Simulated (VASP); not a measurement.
Crystal: Al.

```
Al
1.0
     0.00000    2.02481    2.02481
     2.02481    0.00000    2.02481
     2.02481    2.02481    0.00000
Al
1
Direct
  0.00000 0.00000 0.00000
```

| Property | Result |
| --- | --- |
| Program | VASP 6.6.1 |
| Task | relaxation of volume and atoms at fixed shape |
| Functional | LDA |
| Potentials or basis | VASP PAW LDA potentials, release 64 (Al) |
| Cutoff | 500 eV |
| k mesh | 17 × 17 × 17 |
| Occupations | methfessel-paxton, width 0.1 eV |
| Spin | no spin polarisation |

At the start: pressure -3.7 GPa; volume 16.60 Å³/atom.

**Question.** How do energy, volume and symmetry change on relaxing?

**Answer.** Over 3 steps the energy falls by 9.6 meV/atom and the volume is 15.80 Å³/atom (-4.8 %); space group Fm-3m (No. 225, to 0.1 Å) before and after.

Step by step:
| step | energy change (eV) | largest force (eV/Å) | pressure (GPa) | volume (Å³) |
| --- | --- | --- | --- | --- |
| 1 | 0.0000 | 0.0000 | -3.68 | 16.60 |
| 2 | -0.0094 | 0.0000 | 0.55 | 15.70 |
| 3 | -0.0096 | 0.0000 | 0.00 | 15.80 |

Final structure:
```
CELL_PARAMETERS angstrom
0.00000 1.99184 1.99184
1.99184 0.00000 1.99184
1.99184 1.99184 0.00000
ATOMIC_POSITIONS crystal
Al 0.00000 0.00000 0.00000
```

Run time: the LDA cell relaxation behind this needed 13 s of wall time on one MPI rank of Intel Xeon (Emerald Rapids). Launch command: `mpirun -np 1 vasp_std > vasp.out`. The host was shared, so the time is rough.
